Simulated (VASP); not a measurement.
A run of VASP 6.6.1:

INCAR

```
  ALGO = Normal
  EDIFF = 1E-6
  ENCUT = 600
  GGA = PS
  GGA_COMPAT = F
  ISIF = 2
  ISMEAR = -1
  LASPH = T
  LCHARG = T
  LELF = T
  LREAL = F
  LVHAR = T
  LWAVE = F
  NBANDS = 21
  NELM = 120
  PREC = Accurate
  SIGMA = 0.02
```

The input KPOINTS:

```
k-points
0
Gamma
  5 5 5
```

POSCAR

```
BeGeSb2
1.0
    4.1402637509      0.0000000000      0.0000000000
   -2.0701318755      3.5855735867      0.0000000000
    0.0000000000      0.0000000000      6.8599833423
Be Ge Sb
1 1 2
Direct
    0.3333333333      0.6666666667     -0.0224464889
    0.6666666667      0.3333333333      0.5215349370
    0.3333333333      0.6666666667      0.3465829828
    0.6666666667      0.3333333333      0.9043285691
```

Potentials or basis: VASP PAW PBE potentials, release 64 (Be, Ge_d, Sb).

Run with:

```bash
$ cat potpaw_PBE.64/Be/POTCAR potpaw_PBE.64/Ge_d/POTCAR potpaw_PBE.64/Sb/POTCAR > POTCAR
$ mpirun -np 1 vasp_std > vasp.out
```

Hardware: 1 thread of Intel Xeon 8481C, on a shared host.

**Question.** Estimate the wall time of this run.

**Answer.** It took 50 s on 1 thread of Intel Xeon 8481C (shared host), peak memory 0.28 GiB. Counts: scf iterations 14, k points 19.
